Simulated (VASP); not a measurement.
# Si2Ge3 (P3m1) in VASP: a series of runs, part 2 of 2

VASP 6.6.1. The steps go on from the part before.

### 3 Single point, PBE

This run uses another cell than the first one, of 17.84 Å³/atom.

INCAR

```
SYSTEM = Si2Ge3
ALGO = Normal
EDIFF = 1E-6
ENCUT = 520
GGA = PE
ISIF = 2
ISMEAR = 0
LASPH = .TRUE.
LCHARG = .FALSE.
LREAL = .FALSE.
LWAVE = .FALSE.
NBANDS = 61
NELM = 80
PREC = Accurate
SIGMA = 0.1
```

KPOINTS

```
k-points
0
G
  6 6 1
  0 0 0
```

POSCAR

```
Si2Ge3
1.0
    3.1178460048      0.0000000000      0.0000000000
   -1.5589230024      2.7001338452      0.0000000000
    0.0000000000      0.0000000000     21.1909895068
Si Ge
4 6
Direct
    0.3333333333      0.6666666667      0.6423831188
    0.6666666667      0.3333333333      0.3564204548
    0.6666666667      0.3333333333      0.5546741277
    0.6666666667      0.3333333333      0.9460957598
    0.3333333333      0.6666666667      0.0424771050
    0.3333333333      0.6666666667      0.2605614026
    0.3333333333      0.6666666667      0.4554092106
    0.3333333333      0.6666666667      0.8488054080
    0.6666666667      0.3333333333      0.1525345347
    0.6666666667      0.3333333333      0.7406388778
```

Potentials or basis: VASP PAW PBE potentials, release 64 (Si, Ge_d).

On the command line:

```sh
> cat potpaw_PBE.64/Si/POTCAR potpaw_PBE.64/Ge_d/POTCAR > POTCAR
> mpirun -np 1 vasp_std > vasp.out
```

OUTCAR:

```text
SYSTEM = Si2Ge3
   EDIFF = 1E-6
   ENCUT = 520
   GGA = PE
   ISIF = 2
   ISMEAR = 0
   LASPH = .TRUE.
   LREAL = .FALSE.
   NELM = 80
   PREC = Accurate

 ion  position               nearest neighbor table
   1  0.333  0.667  0.642-   3 2.59   3 2.59   3 2.59  10 2.75  10 2.75  10 2.75
   2  0.667  0.333  0.356-   6 2.71   6 2.71   6 2.71   7 2.76   7 2.76   7 2.76
   3  0.667  0.333  0.555-   1 2.59   1 2.59   1 2.59   7 2.77   7 2.77   7 2.77
   4  0.667  0.333  0.946-   5 2.72   5 2.72   5 2.72   8 2.74   8 2.74   8 2.74
   5  0.333  0.667  0.042-   4 2.72   4 2.72   4 2.72
   6  0.333  0.667  0.261-   2 2.71   2 2.71   2 2.71   9 2.91   9 2.91   9 2.91
   7  0.333  0.667  0.455-   2 2.76   2 2.76   2 2.76   3 2.77   3 2.77   3 2.77
   8  0.333  0.667  0.849-   4 2.74   4 2.74   4 2.74  10 2.91  10 2.91  10 2.91
   9  0.667  0.333  0.153-   6 2.91   6 2.91   6 2.91
  10  0.667  0.333  0.741-   1 2.75   1 2.75   1 2.75   8 2.91   8 2.91   8 2.91

  LATTYP: Found a hexagonal cell.
 ALAT       =     3.1178460048
 C/A-ratio  =     6.7966761265

[... 189 lines left out ...]
  band No.  band energies     occupation
      1     -17.3423      2.00000
      2     -17.3423      2.00000
      3     -17.3421      2.00000
      4     -17.3421      2.00000
      5     -17.3381      2.00000
      6     -17.3225      2.00000
[... 437 lines left out ...]
     60       8.6410      0.00000
     61       8.8894      0.00000

------------------------ aborting loop because EDIFF is reached ----------------------------------------

  FORCE on cell =-STRESS in cart. coord.  units (eV):
  Direction    XX          YY          ZZ          XY          YZ          ZX
  --------------------------------------------------------------------------------------
  -------------------------------------------------------------------------------------
  Total       -0.1535021     -0.1535021      0.0509715     -0.0000000      0.0000000      0.0000000
  in kB       -1.3785857     -1.3785857      0.4577697     -0.0000000      0.0000000      0.0000000
  external PRESSURE =      -0.7664672 kB  Pullay stress =       0.0000000 kB

 VOLUME and BASIS-vectors are now :
 -----------------------------------------------------------------------------
  energy-cutoff  :      520.00
  volume of cell :      178.40
      direct lattice vectors                 reciprocal lattice vectors
     3.117846005  0.000000000  0.000000000     0.320734250  0.185176006  0.000000000
    -1.558923002  2.700133845  0.000000000     0.000000000  0.370352011  0.000000000
     0.000000000  0.000000000 21.190989507     0.000000000  0.000000000  0.047189868

 POSITION                                       TOTAL-FORCE (eV/Angst)
 -----------------------------------------------------------------------------------
     -0.00000      1.80009     13.61273        -0.000000      0.000000     -0.026510
      1.55892      0.90004      7.55290        -0.000000      0.000000      0.013790
      1.55892      0.90004     11.75409        -0.000000      0.000000      0.013685
      1.55892      0.90004     20.04871        -0.000000      0.000000     -0.016085
     -0.00000      1.80009      0.90013         0.000000      0.000000      0.031170
     -0.00000      1.80009      5.52155         0.000000      0.000000      0.023061
     -0.00000      1.80009      9.65057        -0.000000     -0.000000     -0.021149
     -0.00000      1.80009     17.98703        -0.000000      0.000000     -0.002143
      1.55892      0.90004      3.23236        -0.000000     -0.000000     -0.032364
      1.55892      0.90004     15.69487         0.000000      0.000000      0.016544
 -----------------------------------------------------------------------------------
    total drift:                                0.000001      0.000002     -0.000005

  FREE ENERGIE OF THE ION-ELECTRON SYSTEM (eV)
  ---------------------------------------------------
  free  energy   TOTEN  =       -44.3333066000 eV

  energy  without entropy=      -44.3174799399  energy(sigma->0) =      -44.32539327
```

Wall time 66 s (1 thread of Intel Xeon 6975P-C (Granite Rapids), shared host); peak memory 0.29 GiB.

Results:

```yaml
Free_energy: -44.3333 eV
Pressure: -0.1 GPa
Largest_force: 0.032 eV/Å
Band_gap_on_the_k_mesh: zero (bands 50 and 51 overlap by 6.60 eV)
```

Forces on the atoms (eV/Å):
```
Si   0.000  0.000 -0.027
Si   0.000  0.000  0.014
Si   0.000  0.000  0.014
Si   0.000  0.000 -0.016
Ge   0.000  0.000  0.031
Ge   0.000  0.000  0.023
Ge   0.000  0.000 -0.021
Ge   0.000  0.000 -0.002
Ge   0.000  0.000 -0.032
Ge   0.000  0.000  0.017
```

Levels at points of the mesh, in eV from the Fermi level:
| k point | band 45 | band 46 | band 47 | band 48 | band 49 | band 50 | band 51 | band 52 | band 53 | band 54 |
| --- | --- | --- | --- | --- | --- | --- | --- | --- | --- | --- |
| (0.00, 0.00, 0.00) | 2.87 | 4.09 | 4.09 | 4.84 | 4.84 | 4.85 | 4.85 | 5.77 | 5.77 | 5.95 |
| (0.50, 0.00, 0.00) | -3.45 | -3.25 | -1.93 | -1.64 | -0.68 | -0.54 | 0.63 | 0.76 | 1.39 | 1.42 |

Caveat: the k points lie up to 0.39 Å⁻¹ apart, too coarse for converged energies and pressures of a metal.

### 4 Relaxation of cell and atoms, PBE

INCAR

```
PREC = Accurate
ENCUT = 600
EDIFF = 1E-6
ISMEAR = 0
SIGMA = 0.1
LREAL = F
LASPH = T
NELM = 100
ALGO = Normal
ISIF = 3
LWAVE = F
LCHARG = F
GGA = PE
IBRION = 2
NSW = 90
EDIFFG = -0.04
```

KPOINTS

```
Automatic mesh
0
Gamma
  6 6 1
```

POSCAR

```
Si2Ge3
1.0
    2.9571190400      0.0000000000      0.0000000000
   -1.4785595200      2.5609402100      0.0000000000
    0.0000000000      0.0000000000     23.3051954900
Si Ge
4 6
Direct
    0.3333333300      0.6666666700      0.6500000000
    0.6666666700      0.3333333300      0.3500000000
    0.6666666700      0.3333333300      0.5500000000
    0.6666666700      0.3333333300      0.9500000000
    0.3333333300      0.6666666700      0.0500000000
    0.3333333300      0.6666666700      0.2500000000
    0.3333333300      0.6666666700      0.4500000000
    0.3333333300      0.6666666700      0.8500000000
    0.6666666700      0.3333333300      0.1500000000
    0.6666666700      0.3333333300      0.7500000000
```

On the command line:

```sh
> cat potpaw_PBE.64/Si/POTCAR potpaw_PBE.64/Ge_d/POTCAR > POTCAR
> mpirun -np 1 vasp_std > vasp.out
```

It took 34 min on 1 thread of Intel Xeon 6975P-C (Granite Rapids), shared host; peak memory 0.36 GiB.

The run converged. Its results:

```
Free energy                           : -44.2159 eV
Relaxed volume                        : 17.68 Å³/atom
Relaxed cell                          : a = 2.999 Å, b = 2.999 Å, c = 22.701 Å, α = 90.00°, β = 90.00°, γ = 120.00°
Space group after relaxing (to 0.1 Å) : P3m1 (No. 156)
Energy gained by relaxing             : 54.1 meV/atom
Ionic steps                           : 43
Pressure after relaxing               : 0.2 GPa
Largest force after relaxing          : 0.039 eV/Å
Band gap on the k mesh                : zero (bands 50 and 51 overlap by 8.02 eV)
```

Forces in eV/Å, atoms in the order of the input:
```
Si   0.000  0.000  0.000
Si   0.000  0.000 -0.009
Si   0.000  0.000 -0.009
Si   0.000  0.000 -0.027
Ge   0.000  0.000  0.007
Ge   0.000  0.000 -0.026
Ge   0.000  0.000  0.020
Ge   0.000  0.000  0.007
Ge   0.000  0.000 -0.001
Ge   0.000  0.000  0.039
```

Step by step:
| step | energy change (eV) | largest force (eV/Å) | pressure (GPa) | volume (Å³) |
| --- | --- | --- | --- | --- |
| 1 | 0.0000 | 0.4700 | -1.38 | 176.49 |
| 3 | -0.2060 | 0.6240 | 1.13 | 172.10 |
| 5 | -0.3828 | 0.2357 | 0.14 | 175.75 |
| 7 | -0.3895 | 0.1933 | -0.15 | 176.74 |
| 9 | -0.4377 | 0.1614 | -0.11 | 175.37 |
| 11 | -0.4465 | 0.1122 | 0.48 | 173.88 |
| 13 | -0.4537 | 0.1201 | 0.68 | 173.67 |
| 15 | -0.4618 | 0.2996 | -0.57 | 177.91 |
| 17 | -0.4701 | 0.1141 | -0.13 | 176.34 |
| 19 | -0.4793 | 0.1096 | -0.47 | 176.63 |
| 21 | -0.4876 | 0.1533 | -0.08 | 175.43 |
| 23 | -0.4902 | 0.2008 | 0.62 | 174.28 |
| 25 | -0.5018 | 0.1234 | 0.37 | 174.93 |
| 27 | -0.5035 | 0.1669 | 0.32 | 175.15 |
| 29 | -0.5092 | 0.2080 | -0.01 | 176.23 |
| 31 | -0.5152 | 0.2161 | -0.52 | 177.42 |
| 33 | -0.5201 | 0.3619 | -0.03 | 177.78 |
| 35 | -0.5356 | 0.1583 | 0.12 | 177.03 |
| 37 | -0.5381 | 0.0707 | 0.11 | 177.37 |
| 39 | -0.5396 | 0.0492 | -0.13 | 177.82 |
| 41 | -0.5405 | 0.0404 | 0.00 | 177.33 |
| 43 | -0.5411 | 0.0387 | 0.24 | 176.79 |

Final structure:
```cif
data_structure
_symmetry_space_group_name_H-M 'P 1'
_symmetry_Int_Tables_number 1
_cell_length_a 2.9988
_cell_length_b 2.9988
_cell_length_c 22.7008
_cell_angle_alpha 90.000
_cell_angle_beta 90.000
_cell_angle_gamma 120.000
_cell_volume 176.79
loop_
_atom_site_label
_atom_site_type_symbol
_atom_site_fract_x
_atom_site_fract_y
_atom_site_fract_z
_atom_site_occupancy
Si1 Si 0.33333 0.66667 0.63963 1
Si2 Si 0.66667 0.33333 0.36231 1
Si3 Si 0.66667 0.33333 0.55577 1
Si4 Si 0.66667 0.33333 0.94057 1
Ge1 Ge 0.33333 0.66667 0.03715 1
Ge2 Ge 0.33333 0.66667 0.27080 1
Ge3 Ge 0.33333 0.66667 0.46423 1
Ge4 Ge 0.33333 0.66667 0.84204 1
Ge5 Ge 0.66667 0.33333 0.15753 1
Ge6 Ge 0.66667 0.33333 0.72996 1
```

Levels at points of the mesh, in eV from the Fermi level:
```
           k point  band 46  band 47  band 48  band 49  band 50  band 51  band 52  band 53  band 54  band 55
(0.00, 0.00, 0.00)     4.40     5.18     5.18     5.37     6.16     6.16     6.25     6.25     6.84     6.84
(0.50, 0.00, 0.00)    -3.49    -2.42    -2.16    -1.31    -0.81    -0.35     1.28     1.43     1.58     2.00
```

Caveat: the k points lie up to 0.40 Å⁻¹ apart in the final cell, too coarse for converged energies and pressures of a metal.

### 5 Single point, PBE

This run uses another cell than the first one, of 19.28 Å³/atom.

INCAR

```
  PREC = Accurate
  ENCUT = 520
  EDIFF = 1E-7
  ISMEAR = 0
  SIGMA = 0.1
  LREAL = F
  LASPH = T
  NELM = 80
  ALGO = Normal
  ISIF = 2
  LWAVE = F
  LCHARG = F
  GGA = PE
  NBANDS = 61
```

KPOINTS

```
regular mesh
0
Gamma
  12 12 2
```

POSCAR

```
Si2Ge3
1.0
    3.6912801069      0.0000000000      0.0000000000
   -1.8456400535      3.1967423451      0.0000000000
    0.0000000000      0.0000000000     16.3382204437
Si Ge
4 6
Direct
    0.3333333333      0.6666666667      0.6376402271
    0.6666666667      0.3333333333      0.3513338135
    0.6666666667      0.3333333333      0.5617632754
    0.6666666667      0.3333333333      0.9506279804
    0.3333333333      0.6666666667      0.0410108729
    0.3333333333      0.6666666667      0.2597432976
    0.3333333333      0.6666666667      0.4436337663
    0.3333333333      0.6666666667      0.8614874442
    0.6666666667      0.3333333333      0.1563996443
    0.6666666667      0.3333333333      0.7363596781
```

On the command line:

```sh
> cat potpaw_PBE.64/Si/POTCAR potpaw_PBE.64/Ge_d/POTCAR > POTCAR
> mpirun -np 1 vasp_std > vasp.out
```

It took 6.1 min on 1 thread of Intel Xeon 6975P-C (Granite Rapids), shared host; peak memory 0.47 GiB.

The run converged. Its results:

| Item | Value |
| --- | --- |
| Free energy | -45.2520 eV |
| Pressure | 0.0 GPa |
| Largest force | 0.018 eV/Å |
| Band gap on the k mesh | zero (bands 50 and 51 overlap by 3.38 eV) |

Forces on the atoms (eV/Å):
```
Si   0.000  0.000 -0.005
Si   0.000  0.000  0.000
Si   0.000  0.000  0.018
Si   0.000  0.000  0.001
Ge   0.000  0.000 -0.002
Ge   0.000  0.000  0.005
Ge   0.000  0.000 -0.001
Ge   0.000  0.000 -0.002
Ge   0.000  0.000 -0.003
Ge   0.000  0.000 -0.012
```

Levels at points of the mesh, in eV from the Fermi level:
| k point | band 47 | band 48 | band 49 | band 50 | band 51 | band 52 | band 53 | band 54 |
| --- | --- | --- | --- | --- | --- | --- | --- | --- |
| (0.00, 0.00, 0.00) | 0.05 | 1.18 | 1.26 | 1.73 | 1.73 | 2.17 | 2.17 | 2.66 |
| (0.50, 0.00, 0.00) | -2.02 | -1.59 | -1.56 | -0.21 | 0.02 | 0.26 | 0.50 | 0.69 |
| (0.00, 0.00, 0.50) | 0.68 | 0.80 | 1.48 | 1.48 | 1.59 | 2.22 | 2.78 | 2.78 |
| (0.50, 0.00, 0.50) | -1.81 | -1.79 | -1.18 | -0.54 | -0.14 | -0.05 | 0.96 | 1.05 |

### 6 Summary

| task | cell | k mesh | cutoff (eV) | gap on the mesh (eV) | pressure (GPa) | largest force (eV/Å) |
| --- | --- | --- | --- | --- | --- | --- |
| single point | a = 2.957, b = 2.957, c = 23.305 Å, angles 90.0, 90.0, 120.0°, 10 atoms, atomic positions A | 6 × 6 × 1 | 520 | none | -1.1 | 0.47 |
| single point | a = 3.118, b = 3.118, c = 21.191 Å, angles 90.0, 90.0, 120.0°, 10 atoms, atomic positions B | 6 × 6 × 1 | 520 | none | -0.1 | 0.03 |
| relaxation of cell and atoms | relaxed from a = 2.957, b = 2.957, c = 23.305 Å, angles 90.0, 90.0, 120.0°, 10 atoms, atomic positions A | 6 × 6 × 1 | 600 | none | 0.2 | 0.04 |
| single point | a = 3.691, b = 3.691, c = 16.338 Å, angles 90.0, 90.0, 120.0°, 10 atoms, atomic positions C | 12 × 12 × 2 | 520 | none | 0.0 | 0.02 |

Alike in all rows: level PBE; potentials or basis VASP PAW PBE potentials, release 64 (Si, Ge_d); no spin polarisation; smearing gaussian 0.1 eV.

Caveats: some runs use coarse meshes.

Total energies depend on the potentials used, so only differences within one code and one set of settings carry meaning.
